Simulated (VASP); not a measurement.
# Cr (Fmmm) in VASP: notebook

Cr is run at these levels: PBE; tasks: single point.

Everything below comes from runs of VASP 6.6.1. Logs are shortened: lines on timing, memory, paths and dates and some standing lists are left out, and cuts for length are marked.

**1. The cell of the first run**

It takes space group Fmmm (No. 69, orthorhombic). Conventional cell: a = 2.884 Å, b = 3.997 Å, c = 4.160 Å, α = 90.00°, β = 90.00°, γ = 90.00°. Within 3.3 Å of Cr (site symmetry mmm) lie 14 Cr at 2.46 to 2.88 Å.

**2. Single point, PBE (strain -0.0400 x Voigt [0, 0, 0, 1, 0, 0])**

The input, INCAR:

```
SYSTEM = Cr
PREC = Accurate
ENCUT = 520
EDIFF = 1E-6
ISMEAR = 0
SIGMA = 0.15
LREAL = .False.
LASPH = .True.
NELM = 100
ALGO = Fast
ISIF = 2
LWAVE = .False.
LCHARG = .False.
GGA = PE
NBANDS = 12
```

The input, KPOINTS:

```
Automatic mesh
0
Gamma
  24 24 24
  0 0 0
```

The input, POSCAR:

```
Cr
1.0
   -1.4419500000      1.4131110000      1.4131110000
    1.4419500000     -1.4707890000      1.4707890000
    1.4419500000      1.4707890000     -1.4707890000
Cr
1
Direct
    0.0000000000      0.0000000000      0.0000000000
```

Potentials or basis: VASP PAW PBE potentials, release 64 (Cr_pv).

Command:

```sh
> cat potpaw_PBE.64/Cr_pv/POTCAR > POTCAR
> mpirun -np 1 vasp_std > vasp.out
```

OUTCAR:

```text
SYSTEM = Cr
   PREC = Accurate
   ENCUT = 520
   EDIFF = 1E-6
   ISMEAR = 0
   LREAL = .False.
   LASPH = .True.
   NELM = 100
   ISIF = 2
   GGA = PE

 ion  position               nearest neighbor table
   1  0.000  0.000  0.000-

  LATTYP: Found a face centered orthorhombic cell.
 ALAT       =     2.8839000000
 B/A-ratio  =     1.3859292911
 C/A-ratio  =     1.4424978336

  Lattice vectors:

 A1 = (   0.0000000000,  -0.0576780000,   2.8839000000)
 A2 = (   1.4419500000,  -1.4707890000,   1.4707890000)
 A3 = (   1.4419500000,   1.4131110000,   1.4131110000)

Analysis of symmetry for initial positions (statically):
=====================================================================
 Subroutine PRICEL returns:
 Original cell was already a primitive cell.

 Routine SETGRP: Setting up the symmetry group for a
 face centered orthorhombic supercell.

 Subroutine GETGRP returns: Found  8 space group operations
 (whereof  8 operations were pure point group operations)
 out of a pool of  8 trial point group operations.

The static configuration has the point symmetry D_2h.

Analysis of symmetry for dynamics (positions and initial velocities):
=====================================================================
 Subroutine PRICEL returns:
 Original cell was already a primitive cell.

 Routine SETGRP: Setting up the symmetry group for a
 face centered orthorhombic supercell.

 Subroutine GETGRP returns: Found  8 space group operations
 (whereof  8 operations were pure point group operations)
 out of a pool of  8 trial point group operations.

The dynamic configuration has the point symmetry D_2h.

 Subroutine INISYM returns: Found  8 space group operations
 (whereof  8 operations are pure point group operations),
 and found     1 'primitive' translations

----------------------------------------------------------------------------------------

                                     Primitive cell

  volume of cell :      11.9877

  direct lattice vectors                    reciprocal lattice vectors
    -1.441950000  1.413111000  1.413111000     0.000000000  0.353829246  0.353829246
     1.441950000 -1.470789000  1.470789000     0.346752661  0.006937828  0.346891418
     1.441950000  1.470789000 -1.470789000     0.346752661  0.346891418  0.006937828

  length of vectors
     2.464342752  2.530940609  2.530940609     0.500390119  0.490529507  0.490529507

  position of ions in fractional coordinates (direct lattice)
     0.000000000  0.000000000  0.000000000

  ion indices of the primitive-cell ions
   primitive index   ion index
                 1           1

----------------------------------------------------------------------------------------

 KPOINTS: Automatic mesh

Automatic generation of k-mesh.
 Grid dimensions read from file:
 generate k-points for:   24   24   24

 Generating k-lattice:

  Cartesian coordinates                     Fractional coordinates (reciprocal lattice)
     0.000000000  0.014742885  0.014742885     0.041666667  0.000000000  0.000000000
     0.014448028  0.000289076  0.014453809    -0.000000000  0.041666667  0.000000000
     0.014448028  0.014453809  0.000289076    -0.000000000  0.000000000  0.041666667

  Length of vectors
     0.020849588  0.020438729  0.020438729

  Shift w.r.t. Gamma in fractional coordinates (k-lattice)
     0.000000000  0.000000000  0.000000000

 Subroutine IBZKPT returns following result:
 ===========================================

 Found   1963 irreducible k-points:

 Following reciprocal coordinates:
            Coordinates               Weight
  0.000000  0.000000  0.000000      1.000000
  0.041667  0.000000  0.000000      2.000000
  0.083333  0.000000  0.000000      2.000000
  0.125000  0.000000  0.000000      2.000000
  0.166667  0.000000  0.000000      2.000000
  0.208333  0.000000  0.000000      2.000000
[... 16 lines left out ...]
  0.375000  0.041667 -0.000000      8.000000
  0.416667  0.041667 -0.000000      8.000000
 [... further k-points ...]
   k-points           NKPTS =   1963   k-points in BZ     NKDIM =   1963   number of bands    NBANDS=     12
   number of dos      NEDOS =    301   number of ions     NIONS =      1
   total plane-waves  NPLWV =   7200
   dimension x,y,z NGX =    18 NGY =   20 NGZ =   20
   dimension x,y,z NGXF=    36 NGYF=   40 NGZF=   40
   ions per type =               1
   NGX,Y,Z   is equivalent  to a cutoff of  12.14, 13.14, 13.14 a.u.
   NGXF,Y,Z  is equivalent  to a cutoff of  24.29, 26.27, 26.27 a.u.
 SYSTEM =  Cr
   PREC   = accura    normal or accurate (medium, high low for compatibility)
   ISTART =      0    job   : 0-new  1-cont  2-samecut
   ICHARG =      2    charge: 1-file 2-atom 10-const
   ISPIN  =      1    spin polarized calculation?
   LNONCOLLINEAR =      F non collinear calculations
   LSORBIT =      F    spin-orbit coupling
   LASPH  =      T    aspherical Exc in radial PAW
   ENCUT  =  520.0 eV  38.22 Ry    6.18 a.u.   4.58  4.71  4.71*2*pi/ulx,y,z
   NELM   =    100;   NELMIN=  2; NELMDL= -5     # of ELM steps
   EDIFF  = 0.1E-05   stopping-criterion for ELM
   LREAL  =      F    real-space projection
   EDIFFG = 0.1E-04   stopping-criterion for IOM
   NSW    =      0    number of steps for IOM
   IBRION =     -1    ionic relax: 0-MD 1-quasi-New 2-CG
   NFREE  =      0    steps in history (QN), initial steepest desc. (CG)
   ISIF   =      2    stress and relaxation
   ISYM   =      2    0-nonsym 1-usesym 2-fastsym
   POTIM  = 0.5000    time-step for ionic-motion
   TEBEG  =    0.0;   TEEND  =   0.0 temperature during run
   PSTRESS=    0.0 pullay stress
   NELECT =      12.0000    total number of electrons
   NUPDOWN=      -1.0000    fix difference up-down
   EMIN   =  10.00;   EMAX   =-10.00  energy-range for DOS
   EFERMI =   0.00;   METHOD = LEGACY
   ISMEAR =     0;   SIGMA  =   0.15  broadening in eV -4-tet -1-fermi 0-gaus
   EFERMI_NEDOS =   21; number of points for ismear=-14 and -15
   IALGO  =     68    algorithm
   IMIX   =      4    mixing-type and parameters
     AMIX     =   0.40;   BMIX     =  1.00
     AMIX_MAG =   1.60;   BMIX_MAG =  1.00
  volume/ion in A,a.u.               =      11.99        80.90
  Fermi-wavevector in a.u.,A,eV,Ry     =   1.637657  3.094723 36.489746  2.681921
  Thomas-Fermi vector in A             =   2.728760
   LORBIT       =      0    0 simple, 1 ext, 2 COOP (PROOUT), +10 PAW based schemes
   GGA     = PE    functional components
   LHFCALC =     F    Hartree Fock is set to
   AEXX    =    0.0000 exact exchange contribution
   IVDW    =     0    specifies the selected vdW correction
   LEPSILON=     F    determine dielectric tensor
   LRPA    =     F    only Hartree local field effects (RPA)
 non-spin polarized calculation
 RMM-DIIS sequential band-by-band and
 Gauss-broadening in eV      SIGMA  =   0.15
  energy-cutoff  :      520.00
  volume of cell :       11.99
 maximum number of plane-waves:       340
   NGX =  9   NGY =  9   NGZ =  9

 number of electron      11.9999996 magnetization

 Free energy of the ion-electron system (eV)
  ---------------------------------------------------
  ext. energy  EPLUGINS =         0.00000000
  ---------------------------------------------------
  free energy    TOTEN  =        -9.50148910 eV

  energy without entropy =       -9.49388646  energy(sigma->0) =       -9.49768778

 E-fermi :  10.4626     XC(G=0): -13.4590

 val. band max:       10.4604850605   @ k =   0.0000   0.1250   0.0833
 cond. band min:      10.4633171545   @ k =  -0.2917   0.2917   0.2917
 fundamental gap:      0.0028320941
 Fermi energy:        10.4625997044

 k-point     1 :       0.0000    0.0000    0.0000
  band No.  band energies     occupation
      1     -32.3631      2.00000
      2     -32.3227      2.00000
      3     -32.2886      2.00000
      4       2.7323      2.00000
      5       9.3615      2.00000
      6       9.5551      2.00000
      7       9.8028      2.00000
      8      11.5462      0.00000
      9      11.5720      0.00000
     10      17.5367      0.00000
     11      31.9312      0.00000
     12      32.4771      0.00000

 k-point     2 :       0.0417    0.0000    0.0000
  band No.  band energies     occupation
      1     -32.3630      2.00000
      2     -32.3280      2.00000
      3     -32.3043      2.00000
      4       2.8095      2.00000
      5       9.4149      2.00000
      6       9.5610      2.00000
      7       9.7716      2.00000
      8      11.5273      0.00000
      9      11.5446      0.00000
     10      17.5367      0.00000
     11      31.9346      0.00000
     12      32.5187      0.00000

 k-point     3 :       0.0833    0.0000    0.0000
  band No.  band energies     occupation
      1     -32.3626      2.00000
      2     -32.3502      2.00000
      3     -32.3435      2.00000
      4       3.0379      2.00000
      5       9.5731      2.00000
      6       9.5735      2.00000
      7       9.6810      2.00000
      8      11.4063      0.00000
      9      11.5407      0.00000
     10      17.5366      0.00000
     11      31.9062      0.00000
     12      32.2561      0.00000

 k-point     4 :       0.1250    0.0000    0.0000
  band No.  band energies     occupation
      1     -32.4226      2.00000
      2     -32.3680      2.00000
      3     -32.3621      2.00000
      4       3.4063      2.00000
      5       9.5397      2.00000
      6       9.5766      2.00000
      7       9.8305      2.00000
      8      11.2478      0.00000
      9      11.5370      0.00000
     10      17.5366      0.00000
     11      31.4018      0.00000
     12      31.7374      0.00000

 k-point     5 :       0.1667    0.0000    0.0000
  band No.  band energies     occupation
      1     -32.5163      2.00000
      2     -32.3999      2.00000
      3     -32.3614      2.00000
      4       3.8941      2.00000
      5       9.3602      2.00000
      6       9.5483      2.00000
      7      10.1772      1.99287
      8      11.1089      0.00000
      9      11.5368      0.00000
     10      17.5365      0.00000
     11      30.2890      0.00000
     12      31.3217      0.00000
[... 228 lines left out ...]
      1     -32.9067      2.00000
      2     -32.5343      2.00000
      3     -32.3634      2.00000
      4       5.8613      2.00000
      5       8.6464      2.00000
      6       9.5290      2.00000
      7      11.1690      0.00000
      8      11.6329      0.00000
      9      11.9266      0.00000
     10      17.5354      0.00000
     11      25.0937      0.00000
     12      28.5827      0.00000

 k-point    22 :       0.3333    0.0417    0.0000
  band No.  band energies     occupation
      1     -33.0013      2.00000
      2     -32.5696      2.00000
      3     -32.3627      2.00000
      4       6.1363      2.00000
      5       8.4780      2.00000
      6       9.9174      2.00000
      7      11.2941      0.00000
      8      11.6748      0.00000
      9      12.4302      0.00000
     10      17.5347      0.00000
     11      23.5607      0.00000
     12      27.9333      0.00000

 k-point    23 :       0.3750    0.0417   -0.0000
  band No.  band energies     occupation
      1     -33.0778      2.00000
      2     -32.5984      2.00000
      3     -32.3622      2.00000
      4       6.2393      2.00000
      5       8.3439      2.00000
      6      10.4651      0.98098
      7      11.4076      0.00000
      8      11.7433      0.00000
      9      12.8822      0.00000
     10      17.5336      0.00000
     11      22.1736      0.00000
     12      27.4151      0.00000

 k-point    24 :       0.4167    0.0417   -0.0000
  band No.  band energies     occupation
      1     -33.1316      2.00000
      2     -32.6186      2.00000
      3     -32.3618      2.00000
      4       6.2524      2.00000
      5       8.2509      2.00000
      6      10.9723      0.00000
      7      11.4642      0.00000
      8      11.8807      0.00000
      9      13.2395      0.00000
     10      17.5318      0.00000
     11      21.0654      0.00000
     12      27.0551      0.00000

 [... further k-points ...]
[... 5 lines left out ...]
  --------------------------------------------------------------------------------------
  -------------------------------------------------------------------------------------
  Total       -0.6737574     -0.6838815     -0.6838815      0.0000000      0.2644767      0.0000000
  in kB      -90.0486722    -91.4017675    -91.4017675      0.0000000     35.3477002      0.0000000
  external PRESSURE =     -90.9507357 kB  Pullay stress =       0.0000000 kB

 VOLUME and BASIS-vectors are now :
 -----------------------------------------------------------------------------
  energy-cutoff  :      520.00
  volume of cell :       11.99
      direct lattice vectors                 reciprocal lattice vectors
    -1.441950000  1.413111000  1.413111000     0.000000000  0.353829246  0.353829246
     1.441950000 -1.470789000  1.470789000     0.346752661  0.006937828  0.346891418
     1.441950000  1.470789000 -1.470789000     0.346752661  0.346891418  0.006937828

 POSITION                                       TOTAL-FORCE (eV/Angst)
 -----------------------------------------------------------------------------------
      0.00000      0.00000      0.00000         0.000000      0.000000     -0.000000
 -----------------------------------------------------------------------------------
    total drift:                               -0.000000     -0.000000      0.000000

  FREE ENERGIE OF THE ION-ELECTRON SYSTEM (eV)
  ---------------------------------------------------
  free  energy   TOTEN  =        -9.5014890971 eV

  energy  without entropy=       -9.4938864645  energy(sigma->0) =       -9.49768778
```

It took 2.2 min on 1 thread of AMD EPYC 9R45 (Zen 5), shared host; peak memory 0.33 GiB.

What came out:

```
Free energy            : -9.5015 eV
Pressure               : -9.1 GPa
Band gap on the k mesh : zero (bands 6 and 7 overlap by 2.90 eV)
```

Stress tensor (GPa, compression positive):
```
-9.00  0.00  0.00
 0.00 -9.14  3.53
 0.00  3.53 -9.14
```

Levels at points of the mesh, in eV from the Fermi level:
| k point | band 3 | band 4 | band 5 | band 6 | band 7 | band 8 | band 9 | band 10 |
| --- | --- | --- | --- | --- | --- | --- | --- | --- |
| (0.00, 0.00, 0.00) | -42.75 | -7.73 | -1.10 | -0.91 | -0.66 | 1.08 | 1.11 | 7.07 |
| (0.50, 0.00, 0.00) | -42.82 | -4.26 | -2.27 | 0.97 | 1.24 | 1.40 | 2.80 | 7.07 |
| (0.00, 0.50, 0.00) | -42.79 | -4.26 | -2.35 | 1.02 | 1.08 | 1.39 | 2.67 | 7.07 |
| (0.00, 0.50, 0.50) | -42.76 | -4.27 | -2.43 | 0.66 | 1.19 | 1.54 | 2.56 | 7.06 |
| (0.50, 0.50, 0.50) | -43.30 | -4.11 | -4.09 | 2.11 | 2.30 | 2.50 | 7.07 | 10.18 |

Caveat: the cell differs from its parent crystal (strain -0.0400 x Voigt [0, 0, 0, 1, 0, 0]); the cell stands under tension; the run has no spin polarisation. Spin polarisation is off, so any magnetic state and its effect on volume and gap are missing.

**3. Single point, PBE (strain +0.0300 x Voigt [0, 0, 0, 1, 0, 0])**

The input, INCAR:

```
PREC = Accurate ; ENCUT = 520
EDIFF = 1E-6 ; ISMEAR = 0
SIGMA = 0.15 ; LREAL = False
LASPH = True ; NELM = 100
ALGO = Fast ; ISIF = 2
LWAVE = False ; LCHARG = False
GGA = PE ; NBANDS = 12
```

The input, KPOINTS:

```
regular mesh
0
Gamma
  24 24 24
```

The input, POSCAR:

```
Cr
1.0
   -1.4419500000      1.4635792500      1.4635792500
    1.4419500000     -1.4203207500      1.4203207500
    1.4419500000      1.4203207500     -1.4203207500
Cr
1
Direct
    0.0000000000      0.0000000000      0.0000000000
```

Potentials or basis: VASP PAW PBE potentials, release 64 (Cr_pv).

Command:

```sh
> cat potpaw_PBE.64/Cr_pv/POTCAR > POTCAR
> mpirun -np 1 vasp_std > vasp.out
```

It took 2 min on 1 thread of AMD EPYC 9R45 (Zen 5), shared host; peak memory 0.32 GiB.

It converged, with:

- Free energy: -9.5037 eV
- Pressure: -9.2 GPa
- Band gap on the k mesh: zero (bands 6 and 7 overlap by 3.00 eV)

Stress tensor (GPa, compression positive):
```
-9.16  0.00  0.00
 0.00 -9.23 -2.66
 0.00 -2.66 -9.23
```

Levels at points of the mesh, in eV from the Fermi level:
| k point | band 4 | band 5 | band 6 | band 7 | band 8 | band 9 |
| --- | --- | --- | --- | --- | --- | --- |
| (0.00, 0.00, 0.00) | -7.73 | -1.04 | -0.89 | -0.71 | 1.08 | 1.10 |
| (0.50, 0.00, 0.00) | -4.26 | -2.41 | 0.75 | 1.16 | 1.50 | 2.59 |
| (0.00, 0.50, 0.00) | -4.26 | -2.35 | 1.02 | 1.07 | 1.39 | 2.67 |
| (0.00, 0.50, 0.50) | -4.26 | -2.29 | 0.99 | 1.28 | 1.30 | 2.77 |
| (0.50, 0.50, 0.50) | -4.10 | -4.09 | 2.16 | 2.30 | 2.45 | 7.07 |

Caveat: the cell differs from its parent crystal (strain +0.0300 x Voigt [0, 0, 0, 1, 0, 0]); the cell stands under tension; the run has no spin polarisation. Spin polarisation is off, so any magnetic state and its effect on volume and gap are missing.

[end of part 1 of 2]
